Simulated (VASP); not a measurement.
Write the native input for VASP 6.6.1 that does the following.

```yaml
Task: single point
Functional: PBEsol
Potentials_or_basis: VASP PAW PBE potentials, release 64 (Sr_sv, Zn)
Cutoff: 520 eV
k_mesh: 8 × 8 × 8
Occupations: gaussian, width 0.1 eV
Spin: no spin polarisation
Dipole_correction: no
Further_INCAR_settings: ALGO = Normal; EDIFF = 1e-07; NBANDS = 29
```

The structure of Sr3Zn lies in POSCAR:

```
Sr3Zn
1.0
    5.3495193804      0.0000000000      0.0000000000
    0.0000000000      5.3495193804      0.0000000000
    0.0000000000      0.0000000000      5.3495193804
Sr Zn
3 1
Direct
    0.5000000000      0.0000000000      0.5000000000
    0.5000000000      0.5000000000      0.0000000000
    0.0000000000      0.5000000000      0.5000000000
    0.0000000000      0.0000000000      0.0000000000
```

This cell differs from its parent crystal: strained.

One way to write it, as run:

INCAR

```
ALGO = Normal
EDIFF = 1E-7
ENCUT = 520
GGA = PS
ISIF = 2
ISMEAR = 0
LASPH = T
LCHARG = T
LELF = T
LREAL = F
LVHAR = T
LWAVE = F
NBANDS = 29
NELM = 100
PREC = Accurate
SIGMA = 0.1
```

KPOINTS

```
k-points
0
Gamma
  8 8 8
```

Potentials or basis: VASP PAW PBE potentials, release 64 (Sr_sv, Zn).

The run is started by

```bash
$ cat potpaw_PBE.64/Sr_sv/POTCAR potpaw_PBE.64/Zn/POTCAR > POTCAR
$ mpirun -np 1 vasp_std > vasp.out
```

Results of the run:

```
Pressure               : 0.2 GPa
Band gap on the k mesh : zero (bands 21 and 22 overlap by 0.47 eV)
```

Caveat: the cell differs from its parent crystal (strained); the PAW data sets were made with another functional, which shifts forces and pressure a little.

Wall time 76 s on 1 thread of Intel(R) Xeon(R) 6975P-C (Granite Rapids), with other jobs on the host, peak memory 0.33 GiB.
